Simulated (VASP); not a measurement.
# CuI in VASP: settings compared, part 2 of 2

VASP 6.6.1. Earlier steps stand in the parts before.

**4. Single point, r2SCAN (epitaxial 111 strain -1.0%)**

Input file POSCAR:

```
CuI
1.0
    0.0359689788      3.0178777659      3.0178777659
    3.0178777659      0.0359689788      3.0178777659
    3.0178777659      3.0178777659      0.0359689788
Cu I
1 1
Direct
    0.0013850036      0.0013850036      0.0013850036
    0.2486149964      0.2486149964      0.2486149964
```

Input file INCAR.step1:

```
ALGO = Normal
EDIFF = 1E-4
ENCUT = 520
GGA = PE
ISMEAR = 0
LASPH = T
LCHARG = F
LREAL = F
LWAVE = T
NBANDS = 16
NELM = 100
PREC = Accurate
SIGMA = 0.01
```

Input file INCAR.step2:

```
ALGO = Normal
EDIFF = 1E-7
ENCUT = 520
ISIF = 2
ISMEAR = 0
ISTART = 1
LASPH = T
LCHARG = F
LMIXTAU = T
LREAL = F
LWAVE = F
METAGGA = R2SCAN
NBANDS = 16
NELM = 100
PREC = Accurate
SIGMA = 0.01
```

Input file KPOINTS:

```
k-points
0
Gamma
  8 8 8
```

Potentials or basis: VASP PAW PBE potentials, release 64 (Cu, I).

Launch:

```
$ cat potpaw_PBE.64/Cu/POTCAR potpaw_PBE.64/I/POTCAR > POTCAR
$ cp INCAR.step1 INCAR
$ mpirun -np 1 vasp_std > vasp.out
$ cp INCAR.step2 INCAR
$ mpirun -np 1 vasp_std > vasp.out
```

OUTCAR:

```text
EDIFF = 1E-7
   ENCUT = 520
   ISIF = 2
   ISMEAR = 0
   ISTART = 1
   LASPH = T
   LREAL = F
   METAGGA = R2SCAN
   NELM = 100
   PREC = Accurate

 ion  position               nearest neighbor table
   1  0.001  0.001  0.001-   2 2.60   2 2.60   2 2.60   2 2.60
   2  0.249  0.249  0.249-   1 2.60   1 2.60   1 2.60   1 2.60

  LATTYP: Found a trigonal (rhomboedric) cell.
 ALAT       =     4.2680752321
 COS(alpha) =     0.5118822760

  Lattice vectors:

 A1 = (   0.0359689788,   3.0178777659,   3.0178777659)
 A2 = (   3.0178777659,   0.0359689788,   3.0178777659)
 A3 = (   3.0178777659,   3.0178777659,   0.0359689788)

Analysis of symmetry for initial positions (statically):
=====================================================================
 Subroutine PRICEL returns:
 Original cell was already a primitive cell.

 Routine SETGRP: Setting up the symmetry group for a
 trigonal (rhombohedral) supercell.

 Subroutine GETGRP returns: Found  6 space group operations
 (whereof  6 operations were pure point group operations)
 out of a pool of 12 trial point group operations.

[... 155 lines left out ...]
  ---------------------------------------------------
  ext. energy  EPLUGINS =         0.00000000
  ---------------------------------------------------
  free energy    TOTEN  =       -35.79267740 eV

  energy without entropy =      -35.79267740  energy(sigma->0) =      -35.79267740

 E-fermi :   4.6581     XC(G=0):  -9.6063

 val. band max:        4.6132531223   @ k =   0.0000   0.0000   0.0000
 cond. band min:       6.3094669517   @ k =   0.0000   0.0000   0.0000
 fundamental gap:      1.6962138294
 Fermi energy:         4.6580777306

 k-point     1 :       0.0000    0.0000    0.0000
  band No.  band energies     occupation
      1     -10.0926      2.00000
      2       0.6082      2.00000
      3       0.6879      2.00000
      4       0.6879      2.00000
      5       2.6370      2.00000
      6       2.6370      2.00000
[... 433 lines left out ...]
      3       0.4490      2.00000
      4       0.7224      2.00000
      5       2.6000      2.00000
      6       2.6540      2.00000
[... 8 lines left out ...]
     15      14.6101      0.00000
     16      15.4219      0.00000

 [... further k-points ...]
[... 5 lines left out ...]
  --------------------------------------------------------------------------------------
  -------------------------------------------------------------------------------------
  Total        0.1664010      0.1664010      0.1664010     -0.0957258     -0.0957258     -0.0957258
  in kB        4.9381663      4.9381663      4.9381663     -2.8407891     -2.8407891     -2.8407891
  external PRESSURE =       4.9381663 kB  Pullay stress =       0.0000000 kB

 VOLUME and BASIS-vectors are now :
 -----------------------------------------------------------------------------
  energy-cutoff  :      520.00
  volume of cell :       53.99
      direct lattice vectors                 reciprocal lattice vectors
     0.035968979  3.017877766  3.017877766    -0.168671158  0.166684506  0.166684506
     3.017877766  0.035968979  3.017877766     0.166684506 -0.168671158  0.166684506
     3.017877766  3.017877766  0.035968979     0.166684506  0.166684506 -0.168671158

 POSITION                                       TOTAL-FORCE (eV/Angst)
 -----------------------------------------------------------------------------------
      0.00841      0.00841      0.00841         0.000162      0.000162      0.000162
      1.50952      1.50952      1.50952        -0.000162     -0.000162     -0.000162
 -----------------------------------------------------------------------------------
    total drift:                               -0.000803     -0.000803     -0.000803

  FREE ENERGIE OF THE ION-ELECTRON SYSTEM (eV)
  ---------------------------------------------------
  free  energy   TOTEN  =       -35.7926773986 eV

  energy  without entropy=      -35.7926773986  energy(sigma->0) =      -35.79267740
```

OUTCAR.step1:

```text
EDIFF = 1E-4
   ENCUT = 520
   GGA = PE
   ISMEAR = 0
   LASPH = T
[... 677 lines left out ...]
 -----------------------------------------------------------------------------------
      0.00841      0.00841      0.00841         0.000445      0.000445      0.000445
      1.50952      1.50952      1.50952        -0.000445     -0.000445     -0.000445
 -----------------------------------------------------------------------------------
    total drift:                               -0.000590     -0.000590     -0.000590

  FREE ENERGIE OF THE ION-ELECTRON SYSTEM (eV)
  ---------------------------------------------------
  free  energy   TOTEN  =        -5.5490077688 eV

  energy  without entropy=       -5.5490077688  energy(sigma->0) =       -5.54900777
```

OSZICAR.step1:

```text
N       E                     dE             d eps       ncg     rms          rms(c)
DAV:   1     0.101886858988E+03    0.10189E+03   -0.78375E+03  2080   0.122E+03
DAV:   2     0.104930112802E+01   -0.10084E+03   -0.91755E+02  2240   0.229E+02
DAV:   3    -0.557777211130E+01   -0.66271E+01   -0.65471E+01  2824   0.647E+01
DAV:   4    -0.578105234151E+01   -0.20328E+00   -0.20323E+00  2744   0.102E+01
DAV:   5    -0.578569873830E+01   -0.46464E-02   -0.46463E-02  3016   0.152E+00    0.553E+00
DAV:   6    -0.570628407983E+01    0.79415E-01   -0.28522E+00  2112   0.461E+01    0.356E+00
DAV:   7    -0.555023780213E+01    0.15605E+00   -0.68739E-01  2200   0.277E+01    0.177E+00
DAV:   8    -0.555128272640E+01   -0.10449E-02   -0.35429E-02  3304   0.266E+00    0.456E-01
DAV:   9    -0.554881617190E+01    0.24666E-02   -0.96239E-03  2576   0.292E+00    0.125E-01
DAV:  10    -0.554899356612E+01   -0.17739E-03   -0.57718E-04  2624   0.214E-01    0.469E-02
DAV:  11    -0.554900776881E+01   -0.14203E-04   -0.21534E-04  2456   0.416E-01
   1 F= -.55490078E+01 E0= -.55490078E+01  d E =-.741212E-29
```

Run time: 64 s. Hardware: 1 thread of Intel Xeon 6975P-C (Granite Rapids), shared host; peak memory 0.22 GiB.

What came out:

```
Free energy            : -35.7927 eV
Pressure               : 0.5 GPa
Band gap on the k mesh : 1.70 eV
```

Caveat: the cell differs from its parent crystal (epitaxial 111 strain -1.0%); the PAW data sets were made with another functional, which shifts forces and pressure a little; spin-orbit coupling is left out, which moves the levels of the heavy elements.

**5. Single point, HSE06 (epitaxial 111 strain -1.0%)**

Input file POSCAR:

```
CuI
1.0
    0.0359686952      3.0178775187      3.0178775187
    3.0178775187      0.0359686952      3.0178775187
    3.0178775187      3.0178775187      0.0359686952
Cu I
1 1
Direct
    0.0013850234      0.0013850234      0.0013850234
    0.2486149766      0.2486149766      0.2486149766
```

Input file INCAR.step1:

```
SYSTEM = CuI
ALGO = Normal
EDIFF = 1E-5
ENCUT = 520
GGA = PE
ISIF = 2
ISMEAR = 0
KPAR = 2
LASPH = .True.
LCHARG = .False.
LREAL = .False.
LWAVE = .True.
NBANDS = 16
NELM = 100
PREC = Accurate
SIGMA = 0.01
```

Input file INCAR.step2:

```
SYSTEM = CuI
ALGO = Normal
EDIFF = 1E-7
ENCUT = 520
GGA = PE
HFSCREEN = 0.2079
ISIF = 2
ISMEAR = 0
ISTART = 1
KPAR = 2
LASPH = .True.
LCHARG = .False.
LHFCALC = .True.
LREAL = .False.
LWAVE = .False.
NBANDS = 16
NELM = 100
PREC = Accurate
PRECFOCK = Normal
SIGMA = 0.01
```

Input file KPOINTS:

```
k-points
0
Gamma
  6 6 6
  0 0 0
```

Potentials or basis: VASP PAW PBE potentials, release 64 (Cu, I).

Launch:

```
$ cat potpaw_PBE.64/Cu/POTCAR potpaw_PBE.64/I/POTCAR > POTCAR
$ cp INCAR.step1 INCAR
$ mpirun -np 2 vasp_std > vasp.out
$ cp INCAR.step2 INCAR
$ mpirun -np 2 vasp_std > vasp.out
```

OUTCAR:

```text
SYSTEM = CuI
   EDIFF = 1E-7
   ENCUT = 520
   GGA = PE
   HFSCREEN = 0.2079
   ISIF = 2
   ISMEAR = 0
   ISTART = 1
   LASPH = .True.
   LHFCALC = .True.
   LREAL = .False.
   NELM = 100
   PREC = Accurate
   PRECFOCK = Normal

 ion  position               nearest neighbor table
   1  0.001  0.001  0.001-   2 2.60   2 2.60   2 2.60   2 2.60
   2  0.249  0.249  0.249-   1 2.60   1 2.60   1 2.60   1 2.60

  LATTYP: Found a trigonal (rhomboedric) cell.
 ALAT       =     4.2680748802
 COS(alpha) =     0.5118821836

  Lattice vectors:

 A1 = (   0.0359686952,   3.0178775187,   3.0178775187)
 A2 = (   3.0178775187,   0.0359686952,   3.0178775187)
 A3 = (   3.0178775187,   3.0178775187,   0.0359686952)

Analysis of symmetry for initial positions (statically):
=====================================================================
 Subroutine PRICEL returns:
 Original cell was already a primitive cell.

 Routine SETGRP: Setting up the symmetry group for a
 trigonal (rhombohedral) supercell.

 Subroutine GETGRP returns: Found  6 space group operations
 (whereof  6 operations were pure point group operations)
 out of a pool of 12 trial point group operations.

The static configuration has the point symmetry C_3v.

Analysis of symmetry for dynamics (positions and initial velocities):
=====================================================================
 Subroutine PRICEL returns:
 Original cell was already a primitive cell.

 Routine SETGRP: Setting up the symmetry group for a
 trigonal (rhombohedral) supercell.

 Subroutine GETGRP returns: Found  6 space group operations
 (whereof  6 operations were pure point group operations)
 out of a pool of 12 trial point group operations.

The dynamic configuration has the point symmetry C_3v.

 Subroutine INISYM returns: Found  6 space group operations
 (whereof  6 operations are pure point group operations),
 and found     1 'primitive' translations

----------------------------------------------------------------------------------------

                                     Primitive cell

  volume of cell :      53.9884

  direct lattice vectors                    reciprocal lattice vectors
     0.035968695  3.017877519  3.017877519    -0.168671148  0.166684512  0.166684512
     3.017877519  0.035968695  3.017877519     0.166684512 -0.168671148  0.166684512
     3.017877519  3.017877519  0.035968695     0.166684512  0.166684512 -0.168671148

  length of vectors
     4.268074880  4.268074880  4.268074880     0.289857567  0.289857567  0.289857567

  position of ions in fractional coordinates (direct lattice)
     0.001385023  0.001385023  0.001385023
     0.248614977  0.248614977  0.248614977

  ion indices of the primitive-cell ions
   primitive index   ion index
                 1           1
                 2           2

----------------------------------------------------------------------------------------

 KPOINTS: k-points

Automatic generation of k-mesh.
 Grid dimensions read from file:
 generate k-points for:    6    6    6

 Generating k-lattice:

  Cartesian coordinates                     Fractional coordinates (reciprocal lattice)
    -0.028111858  0.027780752  0.027780752     0.166666667  0.000000000  0.000000000
     0.027780752 -0.028111858  0.027780752     0.000000000  0.166666667  0.000000000
     0.027780752  0.027780752 -0.028111858     0.000000000  0.000000000  0.166666667

  Length of vectors
     0.048309594  0.048309594  0.048309594

  Shift w.r.t. Gamma in fractional coordinates (k-lattice)
     0.000000000  0.000000000  0.000000000

 Subroutine IBZKPT returns following result:
 ===========================================

 Found     32 irreducible k-points:

 Following reciprocal coordinates:
            Coordinates               Weight
  0.000000  0.000000  0.000000      1.000000
  0.166667  0.000000  0.000000      6.000000
  0.333333  0.000000 -0.000000      6.000000
  0.500000  0.000000 -0.000000      3.000000
  0.166667  0.166667 -0.000000      6.000000
  0.333333  0.166667 -0.000000     12.000000
[... 16 lines left out ...]
  0.500000  0.500000  0.166667      6.000000
 -0.333333  0.500000  0.166667     12.000000
 [... further k-points ...]
   k-points           NKPTS =     32   k-points in BZ     NKDIM =    216   number of bands    NBANDS=     16
   number of dos      NEDOS =    301   number of ions     NIONS =      2
   total plane-waves  NPLWV =  32768
   dimension x,y,z NGX =    32 NGY =   32 NGZ =   32
   dimension x,y,z NGXF=    64 NGYF=   64 NGZF=   64
   ions per type =               1   1
   NGX,Y,Z   is equivalent  to a cutoff of  12.46, 12.46, 12.46 a.u.
   NGXF,Y,Z  is equivalent  to a cutoff of  24.93, 24.93, 24.93 a.u.
 SYSTEM =  CuI
   PREC   = accura    normal or accurate (medium, high low for compatibility)
   ISTART =      1    job   : 0-new  1-cont  2-samecut
   ICHARG =      0    charge: 1-file 2-atom 10-const
   ISPIN  =      1    spin polarized calculation?
   LNONCOLLINEAR =      F non collinear calculations
   LSORBIT =      F    spin-orbit coupling
   LASPH  =      T    aspherical Exc in radial PAW
   ENCUT  =  520.0 eV  38.22 Ry    6.18 a.u.   7.94  7.94  7.94*2*pi/ulx,y,z
   NELM   =    100;   NELMIN=  2; NELMDL=  0     # of ELM steps
   EDIFF  = 0.1E-06   stopping-criterion for ELM
   LREAL  =      F    real-space projection
   EDIFFG = 0.1E-05   stopping-criterion for IOM
   NSW    =      0    number of steps for IOM
   IBRION =     -1    ionic relax: 0-MD 1-quasi-New 2-CG
   NFREE  =      0    steps in history (QN), initial steepest desc. (CG)
   ISIF   =      2    stress and relaxation
   ISYM   =      3    0-nonsym 1-usesym 2-fastsym
   POTIM  = 0.5000    time-step for ionic-motion
   TEBEG  =    0.0;   TEEND  =   0.0 temperature during run
   PSTRESS=    0.0 pullay stress
   NELECT =      18.0000    total number of electrons
   NUPDOWN=      -1.0000    fix difference up-down
   EMIN   =  10.00;   EMAX   =-10.00  energy-range for DOS
   EFERMI =   0.00;   METHOD = LEGACY
   ISMEAR =     0;   SIGMA  =   0.01  broadening in eV -4-tet -1-fermi 0-gaus
   EFERMI_NEDOS =   21; number of points for ismear=-14 and -15
   IALGO  =     38    algorithm
   IMIX   =      1    mixing-type and parameters
     AMIX     =   0.40;   BMIX     =  1.00
     AMIX_MAG =   1.60;   BMIX_MAG =  1.00
  volume/ion in A,a.u.               =      26.99       182.17
  Fermi-wavevector in a.u.,A,eV,Ry     =   1.135182  2.145183 17.532981  1.288638
  Thomas-Fermi vector in A             =   2.271886
   LORBIT       =      0    0 simple, 1 ext, 2 COOP (PROOUT), +10 PAW based schemes
   GGA     = PE    functional components
   LHFCALC =     T    Hartree Fock is set to
   PRECFOCK=normal    Normal, Fast or Accurate (Low or Medium for compatibility)
   ENCUT4O =  -1.0   cutoff for four orbital integrals eV
   NKREDX  =     1    reduce k-point grid by
   NKREDY  =     1    reduce k-point grid by
   NKREDZ  =     1    reduce k-point grid by
   AEXX    =    0.2500 exact exchange contribution
   HFSCREEN=    0.2079 screening length (either q_TF or 0.3 A-1)
   HFSCREENC=   0.2079 screening length for correlation (either q_TF or 0.3 A-1)
   ENCUTFOCK=  -1.0 apply spherical cutoff to Coloumb kernel
   IVDW    =     0    specifies the selected vdW correction
   LEPSILON=     F    determine dielectric tensor
   LRPA    =     F    only Hartree local field effects (RPA)
 non-spin polarized calculation
 Gauss-broadening in eV      SIGMA  =   0.01
  energy-cutoff  :      520.00
  volume of cell :       53.99
 maximum number of plane-waves:      1470
  NGX = 24; NGY = 24; NGZ = 24

 number of electron      18.0000000 magnetization

 Free energy of the ion-electron system (eV)
  ---------------------------------------------------
  ext. energy  EPLUGINS =         0.00000000
  ---------------------------------------------------
  free energy    TOTEN  =        -6.44471171 eV

  energy without entropy =       -6.44471171  energy(sigma->0) =       -6.44471171

 E-fermi :   3.9605     XC(G=0):  -7.5331

 val. band max:        3.8520097367   @ k =   0.0000   0.0000   0.0000
 cond. band min:       6.4793490053   @ k =   0.0000   0.0000   0.0000
 fundamental gap:      2.6273392686
 Fermi energy:         3.9604770160

 k-point     1 :       0.0000    0.0000    0.0000
  band No.  band energies     occupation
      1     -11.1047      2.00000
      2      -0.3663      2.00000
      3      -0.3022      2.00000
      4      -0.3022      2.00000
      5       1.2079      2.00000
      6       1.2079      2.00000
[... 8 lines left out ...]
     15      14.9811      0.00000
     16      14.9811      0.00000
[... 420 lines left out ...]
  band No.  band energies     occupation
      1     -10.2108      2.00000
      2      -1.6035      2.00000
      3      -0.6423      2.00000
      4      -0.1213      2.00000
      5       1.1659      2.00000
      6       1.2567      2.00000
[... 8 lines left out ...]
     15      17.1685      0.00000
     16      17.6727      0.00000

 [... further k-points ...]
[... 5 lines left out ...]
  --------------------------------------------------------------------------------------
  -------------------------------------------------------------------------------------
  Total        0.5956876      0.5956876      0.5956876     -0.0854305     -0.0854305     -0.0854305
  in kB       17.6778097     17.6778097     17.6778097     -2.5352630     -2.5352630     -2.5352630
  external PRESSURE =      17.6778097 kB  Pullay stress =       0.0000000 kB

 VOLUME and BASIS-vectors are now :
 -----------------------------------------------------------------------------
  energy-cutoff  :      520.00
  volume of cell :       53.99
      direct lattice vectors                 reciprocal lattice vectors
     0.035968695  3.017877519  3.017877519    -0.168671148  0.166684512  0.166684512
     3.017877519  0.035968695  3.017877519     0.166684512 -0.168671148  0.166684512
     3.017877519  3.017877519  0.035968695     0.166684512  0.166684512 -0.168671148

 POSITION                                       TOTAL-FORCE (eV/Angst)
 -----------------------------------------------------------------------------------
      0.00841      0.00841      0.00841         0.001395      0.001395      0.001395
      1.50952      1.50952      1.50952        -0.001395     -0.001395     -0.001395
 -----------------------------------------------------------------------------------
    total drift:                               -0.000577     -0.000566     -0.000538

  FREE ENERGIE OF THE ION-ELECTRON SYSTEM (eV)
  ---------------------------------------------------
  free  energy   TOTEN  =        -6.4447117122 eV

  energy  without entropy=       -6.4447117122  energy(sigma->0) =       -6.44471171
```

Run time: 51 min. Hardware: 2 MPI ranks of Intel Xeon Platinum 8259CL at 2.50GHz (Skylake/Cascade Lake), shared host; peak memory 0.31 GiB.

What came out:

```yaml
Free_energy: -6.4447 eV
Pressure: 1.8 GPa
Band_gap_on_the_k_mesh: 2.63 eV
```

Forces on the atoms (eV/Å):
```
Cu   0.001  0.001  0.001
I   -0.001 -0.001 -0.001
```

Caveat: the cell differs from its parent crystal (epitaxial 111 strain -1.0%); the PAW data sets were made with another functional, which shifts forces and pressure a little; spin-orbit coupling is left out, which moves the levels of the heavy elements.

**6. The runs side by side**

| level | cell | k mesh | grid for exact exchange (PRECFOCK) | share of exact exchange | screening parameter | gap on the mesh (eV) | pressure (GPa) |
| --- | --- | --- | --- | --- | --- | --- | --- |
| r2SCAN | a = 4.207, b = 4.207, c = 4.260 Å, angles 59.6, 59.6, 60.8°, 2 atoms, atomic positions A | 8 × 8 × 8 | - | - | - | 1.72 | 1.1 |
| r2SCAN | a = 4.260, b = 4.302, c = 4.302 Å, angles 59.3, 60.3, 60.3°, 2 atoms, atomic positions A | 8 × 8 × 8 | - | - | - | 1.60 | -0.9 |
| r2SCAN | a = 4.268 Å, angles 59.2°, 2 atoms, atomic positions B | 8 × 8 × 8 | - | - | - | 1.70 | 0.5 |
| HSE06 | a = 4.268 Å, angles 59.2°, 2 atoms, atomic positions B | 6 × 6 × 6 | Normal | 0.25 | 0.2079 1/Å | 2.63 | 1.8 |

Alike in all rows: task single point; potentials or basis VASP PAW PBE potentials, release 64 (Cu, I); no spin polarisation; cutoff (eV) 520; smearing gaussian 0.01 eV.

Caveats: the PAW data sets were made with another functional, which shifts forces and pressure a little; spin-orbit coupling is left out, which moves the levels of the heavy elements.

Total energies depend on the potentials used, so only differences within one code and one set of settings carry meaning.
